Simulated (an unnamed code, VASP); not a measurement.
Br in VASP and in the unnamed code

```
Br
1.0
    -1.40625    1.40625    1.40625
     1.40625   -1.40625    1.40625
     1.40625    1.40625   -1.40625
Br
1
Direct
  0.00000 0.00000 0.00000
```

Alike in both runs: task relaxation of cell and atoms; functional PBE; k mesh 20 × 20 × 20; occupations fermi-dirac, width 0.05 eV; no spin polarisation.

|  | VASP | unnamed code |
| --- | --- | --- |
| version | VASP 6.6.1 | unnamed code |
| potentials or method | VASP PAW PBE potentials, release 64 (Br) | PAW with the unnamed code's earlier generated frozen-core files (soft_1), scalar-relativistic |
| plane-wave cutoff (eV) | 600 | 420 |
| valence electrons in the cell | 7 | 7 |

|  | VASP | unnamed code | unnamed code less VASP |
| --- | --- | --- | --- |
| relaxed volume (Å³/atom) | 26.70 | 26.71 | +0.011 |
| relaxed length of the cell vector where the two differ most in proportion (Å) | 3.261 | 3.262 | +0.0004 |

Noted on VASP's run: the volume moved by over 15 %.

Time and hardware:

|  | VASP | unnamed code |
| --- | --- | --- |
| wall time | not given | 27 s |
| run on | 1 core | 1 thread |
| processor | Intel Xeon Platinum 8488C (Sapphire Rapids) | Arm Neoverse V1 |
| launch command | `mpirun -np 1 vasp_std > vasp.out` | `dft run input.yaml --threads 1 --pin off --max-ram 2048MiB --backend cpu --events-out ev --progress --plain --runs-dir out` |

Each time is that of a single run on a shared host, so it is rough. The unnamed code's time covers its whole relaxation, of 12 steps. The unnamed code was a development build. These times show the scale of the cost.
